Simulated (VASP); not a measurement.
A run of VASP 6.6.1:

Contents of INCAR:

```
PREC = Accurate
ENCUT = 520
EDIFF = 1E-7
ISMEAR = 0
SIGMA = 0.02
LREAL = False
LASPH = True
NELM = 100
ALGO = Fast
ISIF = 2
LWAVE = False
LCHARG = False
LDIPOL = True
IDIPOL = 3
DIPOL = 0.5 0.5 0.299
GGA = PE
NBANDS = 26
```

File KPOINTS:

```
regular mesh
0
Gamma
  6 6 1
```

File POSCAR:

```
AgI
1.0
    4.5345895331      0.0000000000      0.0000000000
    0.0000000000      4.5345895331      0.0000000000
    0.0000000000      0.0000000000     30.0816378400
Ag I
2 2
Direct
    0.5000000000      0.5000000000      0.2991858371
    0.0000000000      0.0000000000      0.2991858371
    0.0000000000      0.5000000000      0.3601947808
    0.5000000000      0.0000000000      0.2381768935
```

Potentials or basis: VASP PAW PBE potentials, release 64 (Ag, I).

The run is started by

```console
$ cat potpaw_PBE.64/Ag/POTCAR potpaw_PBE.64/I/POTCAR > POTCAR
$ mpirun -np 1 vasp_std > vasp.out
```

Hardware: 1 thread of Intel(R) Xeon(R) Platinum 8488C (Sapphire Rapids), with other jobs on the host.

**Question.** Estimate the wall time of this run.

**Answer.** Run time: 3.5 min on 1 thread of Intel(R) Xeon(R) Platinum 8488C (Sapphire Rapids), on a shared host, peak memory 0.64 GiB. Counts: scf iterations 24, k points 10.
